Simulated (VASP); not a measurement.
Set up this calculation in VASP 6.6.1, as the native input.

* Task: single point
* Functional: PBEsol
* Potentials or basis: VASP PAW PBE potentials, release 64 (Cs_sv, Br)
* Cutoff: 500 eV
* k mesh: 6 × 6 × 6
* Occupations: fermi-dirac, width 0.02 eV
* Spin: no spin polarisation
* Dipole correction: no
* Further INCAR settings: ALGO = Normal; EDIFF = 1e-06; NBANDS = 15

The structure of CsBr lies in POSCAR:

```
CsBr
1.0
    4.3256222200      0.0000000000      0.0000000000
    0.0000000000      4.3256222200      0.0000000000
    0.0000000000      0.0000000000      4.3256222200
Cs Br
1 1
Direct
    0.0000000000      0.0000000000      0.0000000000
    0.5000000000      0.5000000000      0.5000000000
```

These files were run (other wordings do the same):

INCAR

```
SYSTEM = CsBr
PREC = Accurate
ENCUT = 500
EDIFF = 1E-6
ISMEAR = -1
SIGMA = 0.02
LREAL = .FALSE.
LASPH = .TRUE.
NELM = 120
ALGO = Normal
ISIF = 2
LWAVE = .FALSE.
LCHARG = .FALSE.
GGA = PS
NBANDS = 15
GGA_COMPAT = .FALSE.
```

KPOINTS

```
Automatic mesh
0
G
  6 6 6
  0 0 0
```

Potentials or basis: VASP PAW PBE potentials, release 64 (Cs_sv, Br).

Command:

```bash
$ cat potpaw_PBE.64/Cs_sv/POTCAR potpaw_PBE.64/Br/POTCAR > POTCAR
$ mpirun -np 1 vasp_std > vasp.out
```

It gave:

The pressure is -0.7 GPa and the band gap on the k mesh is 4.22 eV (least direct gap 4.23 eV).

Caveat: the PAW data sets were made with another functional, which shifts forces and pressure a little; spin-orbit coupling is left out, which moves the levels of the heavy elements.

It took 8.5 s on 1 thread of Intel(R) Xeon(R) Platinum 8559C (Emerald Rapids), on a shared host, peak memory 0.18 GiB.
